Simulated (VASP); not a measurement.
# Fe (Im-3m) in VASP: a series of runs

The runs below take Fe through single point, with PBE.

Program: VASP 6.6.1. These are calculated values, not measurements. Logs are shortened: lines on timing, memory, paths and dates and some standing lists are left out, and cuts for length are marked.

### Step 1. The cell of the first run

The structure is cubic, space group Im-3m (No. 229). Conventional cell: a = 2.814 Å, b = 2.814 Å, c = 2.814 Å, α = 90.00°, β = 90.00°, γ = 90.00°. Within 3.2 Å of Fe (site symmetry m-3m) lie 14 Fe at 2.44 to 2.81 Å.

### Step 2. Single point, PBE, collinear spin, ferromagnetic start (11.14 Å³/atom)

The input, INCAR:

```
ALGO     = Normal         # electronic algorithm
EDIFF    = 1E-6           # SCF threshold, eV
ENCUT    = 600            # plane-wave cutoff, eV
GGA      = PE             # functional
GGA_COMPAT= F            
ISIF     = 2              # what is computed and relaxed
ISMEAR   = 0              # smearing method
ISPIN    = 2              # spin polarisation
LASPH    = T              # aspherical terms in the spheres
LCHARG   = T              # write CHGCAR
LELF     = T              # ELF
LMAXMIX  = 4              # l up to which the mixer works
LORBIT   = 11             # projections on sites
LREAL    = F              # projectors in reciprocal space
LVHAR    = T            
LWAVE    = F              # write WAVECAR
MAGMOM   = 2.43           # initial moments
NBANDS   = 14             # bands
NELM     = 200            # most SCF steps
PREC     = Accurate       # precision mode
SIGMA    = 0.05           # smearing width, eV
```

The input, KPOINTS:

```
k-points
0
Gamma
  10 10 10
```

The input, POSCAR:

```
Fe
1.0
   -1.4067770364      1.4067770364      1.4067770364
    1.4067770364     -1.4067770364      1.4067770364
    1.4067770364      1.4067770364     -1.4067770364
Fe
1
Direct
    0.0000000000      0.0000000000      0.0000000000
```

Potentials or basis: VASP PAW PBE potentials, release 64 (Fe).

Run with:

```sh
cat potpaw_PBE.64/Fe/POTCAR > POTCAR
mpirun -np 1 vasp_std > vasp.out
```

OUTCAR:

```text
EDIFF = 1E-6
   ENCUT = 600
   GGA = PE
   ISIF = 2
   ISMEAR = 0
   ISPIN = 2
   LASPH = T
   LORBIT = 11
   LREAL = F
   NELM = 200
   PREC = Accurate

 ion  position               nearest neighbor table
   1  0.000  0.000  0.000-

  LATTYP: Found a body centered cubic cell.
 ALAT       =     2.8135540728

  Lattice vectors:

 A1 = (  -1.4067770364,   1.4067770364,   1.4067770364)
 A2 = (   1.4067770364,  -1.4067770364,   1.4067770364)
 A3 = (   1.4067770364,   1.4067770364,  -1.4067770364)

Analysis of symmetry for initial positions (statically):
=====================================================================
 Subroutine PRICEL returns:
 Original cell was already a primitive cell.

 Routine SETGRP: Setting up the symmetry group for a
 body centered cubic supercell.

 Subroutine GETGRP returns: Found 48 space group operations
 (whereof 48 operations were pure point group operations)
 out of a pool of 48 trial point group operations.

The static configuration has the point symmetry O_h .

Analysis of symmetry for dynamics (positions and initial velocities):
=====================================================================
 Subroutine PRICEL returns:
 Original cell was already a primitive cell.

 Routine SETGRP: Setting up the symmetry group for a
 body centered cubic supercell.

 Subroutine GETGRP returns: Found 48 space group operations
 (whereof 48 operations were pure point group operations)
 out of a pool of 48 trial point group operations.

The dynamic configuration has the point symmetry O_h .

Analysis of structural, dynamic, and magnetic symmetry:
=====================================================================
 Subroutine PRICEL returns:
 Original cell was already a primitive cell.

 Routine SETGRP: Setting up the symmetry group for a
 body centered cubic supercell.

 Subroutine GETGRP returns: Found 48 space group operations
 (whereof 48 operations were pure point group operations)
 out of a pool of 48 trial point group operations.

The overall configuration has the point symmetry O_h .

 Subroutine INISYM returns: Found 48 space group operations
 (whereof 48 operations are pure point group operations),
 and found     1 'primitive' translations

----------------------------------------------------------------------------------------

                                     Primitive cell

  volume of cell :      11.1362

  direct lattice vectors                    reciprocal lattice vectors
    -1.406777036  1.406777036  1.406777036     0.000000000  0.355422350  0.355422350
     1.406777036 -1.406777036  1.406777036     0.355422350  0.000000000  0.355422350
     1.406777036  1.406777036 -1.406777036     0.355422350  0.355422350  0.000000000

  length of vectors
     2.436609302  2.436609302  2.436609302     0.502643108  0.502643108  0.502643108

  position of ions in fractional coordinates (direct lattice)
[... 121 lines left out ...]
  free energy    TOTEN  =        -8.24725253 eV

  energy without entropy =       -8.24539480  energy(sigma->0) =       -8.24632366

 E-fermi :   6.0580     XC(G=0): -13.2322

 val. band max:        6.0347455022   @ k =  -0.4000   0.5000   0.1000
 cond. band min:       6.0580687582   @ k =  -0.4000   0.5000   0.2000
 fundamental gap:      0.0233232561
 Fermi energy:         6.0580235248

 spin component 1

 k-point     1 :       0.0000    0.0000    0.0000
  band No.  band energies     occupation
      1      -2.5073      1.00000
      2       3.6899      1.00000
      3       3.6899      1.00000
      4       3.6899      1.00000
      5       4.9389      1.00000
      6       4.9389      1.00000
      7      31.2641      0.00000
      8      31.2641      0.00000
      9      31.2641      0.00000
     10      36.4769      0.00000
     11      36.4769      0.00000
     12      38.8889      0.00000
     13      38.8889      0.00000
     14      38.8890      0.00000
[... 379 lines left out ...]
      3       3.4227      1.00000
      4       4.6151      1.00000
      5       5.3357      1.00000
      6       5.4971      1.00000
      7      20.0472      0.00000
      8      25.9083      0.00000
      9      26.4147      0.00000
     10      32.8387      0.00000
     11      33.4351      0.00000
     12      36.2675      0.00000
     13      45.5937      0.00000
     14      45.7039      0.00000

 [... further k-points ...]

 spin component 2

 k-point     1 :       0.0000    0.0000    0.0000
  band No.  band energies     occupation
      1      -2.3621      1.00000
      2       5.5499      1.00000
      3       5.5500      1.00000
      4       5.5500      1.00000
      5       7.6500      0.00000
      6       7.6502      0.00000
      7      30.9947      0.00000
      8      30.9947      0.00000
      9      30.9947      0.00000
     10      36.6531      0.00000
     11      36.6531      0.00000
     12      39.5176      0.00000
     13      39.5177      0.00000
     14      39.5177      0.00000
[... 379 lines left out ...]
      3       5.1346      1.00000
      4       6.8808      0.00000
      5       7.3540      0.00000
      6       8.1109      0.00000
      7      20.7842      0.00000
      8      26.1325      0.00000
      9      26.9816      0.00000
     10      33.2349      0.00000
     11      33.8652      0.00000
     12      36.6510      0.00000
     13      45.8538      0.00000
     14      46.0300      0.00000

 [... further k-points ...]

------------------------ aborting loop because EDIFF is reached ----------------------------------------

  FORCE on cell =-STRESS in cart. coord.  units (eV):
  Direction    XX          YY          ZZ          XY          YZ          ZX
  --------------------------------------------------------------------------------------
  -------------------------------------------------------------------------------------
  Total        0.2162473      0.2162473      0.2162473     -0.0000000     -0.0000000     -0.0000000
  in kB       31.1118284     31.1118284     31.1118284     -0.0000000     -0.0000000     -0.0000000
  external PRESSURE =      31.1118284 kB  Pullay stress =       0.0000000 kB

 VOLUME and BASIS-vectors are now :
 -----------------------------------------------------------------------------
  energy-cutoff  :      600.00
  volume of cell :       11.14
      direct lattice vectors                 reciprocal lattice vectors
    -1.406777036  1.406777036  1.406777036     0.000000000  0.355422350  0.355422350
     1.406777036 -1.406777036  1.406777036     0.355422350  0.000000000  0.355422350
     1.406777036  1.406777036 -1.406777036     0.355422350  0.355422350  0.000000000

 POSITION                                       TOTAL-FORCE (eV/Angst)
 -----------------------------------------------------------------------------------
      0.00000      0.00000      0.00000         0.000000      0.000000     -0.000000
 -----------------------------------------------------------------------------------
    total drift:                                0.000000     -0.000000      0.000000

  FREE ENERGIE OF THE ION-ELECTRON SYSTEM (eV)
  ---------------------------------------------------
  free  energy   TOTEN  =        -8.2472525268 eV

  energy  without entropy=       -8.2453948030  energy(sigma->0) =       -8.24632366

 total charge

# of ion       s       p       d       tot
------------------------------------------
    1        0.494   0.562   6.254   7.309

 magnetization (x)

# of ion       s       p       d       tot
------------------------------------------
    1       -0.015  -0.063   2.208   2.130
```

stdout:

```text
POSCAR found type information on POSCAR Fe
 POSCAR found :  1 types and       1 ions
 scaLAPACK will be used
 LDA part: xc-table for (Slater+PW92), standard interpolation
 POSCAR, INCAR and KPOINTS ok, starting setup
 FFT: planning ... GRIDC
 FFT: planning ... GRID_SOFT
 FFT: planning ... GRID
 WAVECAR not read
 entering main loop
```

Wall time 19 s (1 thread of Intel Xeon (Emerald Rapids), shared host); peak memory 0.14 GiB.

What came out:

```
Free energy                                           : -8.2473 eV
Pressure                                              : 3.1 GPa
Net moment                                            : 2.13 μB per cell
Site moments                                          : Fe +2.13 μB
Valence electrons inside the program's atomic spheres : Fe 7.31
```

Levels at points of the mesh, in eV from the Fermi level:
Spin up:
```
           k point  band 1  band 2  band 3  band 4  band 5  band 6  band 7  band 8  band 9  band 10
(0.00, 0.00, 0.00)   -8.57   -2.37   -2.37   -2.37   -1.12   -1.12   25.21   25.21   25.21    30.42
(0.50, 0.00, 0.00)   -5.05   -3.48   -1.05   -0.92    0.40    0.50    7.52   18.52   20.52    23.77
(0.50, 0.50, 0.50)   -4.99   -4.99    0.12    0.12    0.12   10.06   10.06   10.06   15.84    15.84
```
Spin down:
```
           k point  band 1  band 2  band 3  band 4  band 5  band 6  band 7  band 8
(0.00, 0.00, 0.00)   -8.42   -0.51   -0.51   -0.51    1.59    1.59   24.94   24.94
(0.50, 0.00, 0.00)   -3.81   -1.82    0.59    1.45    1.86    2.57    8.85   18.55
(0.50, 0.50, 0.50)   -3.21   -3.21    2.25    2.25    2.25   10.31   10.31   10.31
```

Caveat: the cell stands under pressure.

### Step 3. Single point, PBE, collinear spin, ferromagnetic start (11.32 Å³/atom)

This run uses another cell than the first one, of 11.32 Å³/atom.

The input, INCAR:

```
SYSTEM = Fe
PREC = Accurate
ENCUT = 600
EDIFF = 1E-6
ISMEAR = 0
SIGMA = 0.05
LREAL = .FALSE.
LASPH = .TRUE.
NELM = 200
ALGO = Normal
ISIF = 2
LWAVE = .FALSE.
LCHARG = .FALSE.
ISPIN = 2
MAGMOM = 2.4
LORBIT = 11
LMAXMIX = 4
GGA = PE
NBANDS = 14
GGA_COMPAT = .FALSE.
```

The input, KPOINTS:

```
Automatic mesh
0
G
  10 10 10
  0 0 0
```

The input, POSCAR:

```
Fe
1.0
   -1.4143928708      1.4143928708      1.4143928708
    1.4143928708     -1.4143928708      1.4143928708
    1.4143928708      1.4143928708     -1.4143928708
Fe
1
Direct
    0.0000000000      0.0000000000      0.0000000000
```

Potentials or basis: VASP PAW PBE potentials, release 64 (Fe).

Run with:

```sh
cat potpaw_PBE.64/Fe/POTCAR > POTCAR
mpirun -np 1 vasp_std > vasp.out
```

Run time: 14 s. Hardware: 1 thread of Intel Xeon 8481C, shared host; peak memory 0.14 GiB.

Results (log left out):

```yaml
Free_energy: -8.2487 eV
Pressure: -0.6 GPa
Net_moment: 2.13 μB per cell
Site_moments: Fe +2.13 μB
Valence_electrons_inside_the_program's_atomic_spheres: Fe 7.28
```

Levels at points of the mesh, in eV from the Fermi level:
Spin up:
| k point | band 1 | band 2 | band 3 | band 4 | band 5 | band 6 | band 7 | band 8 | band 9 | band 10 |
| --- | --- | --- | --- | --- | --- | --- | --- | --- | --- | --- |
| (0.00, 0.00, 0.00) | -8.44 | -2.31 | -2.31 | -2.31 | -1.10 | -1.10 | 25.07 | 25.07 | 25.07 | 30.18 |
| (0.50, 0.00, 0.00) | -4.94 | -3.40 | -1.03 | -0.91 | 0.39 | 0.53 | 7.39 | 18.41 | 20.29 | 23.56 |
| (0.50, 0.50, 0.50) | -4.87 | -4.87 | 0.12 | 0.12 | 0.12 | 9.97 | 9.97 | 9.97 | 15.69 | 15.69 |
Spin down:
```csv
k point,band 1,band 2,band 3,band 4,band 5,band 6
"(0.00, 0.00, 0.00)",-8.31,-0.45,-0.45,-0.45,1.62,1.62
"(0.50, 0.00, 0.00)",-3.70,-1.74,0.61,1.47,1.87,2.55
"(0.50, 0.50, 0.50)",-3.08,-3.08,2.25,2.25,2.25,10.21
```
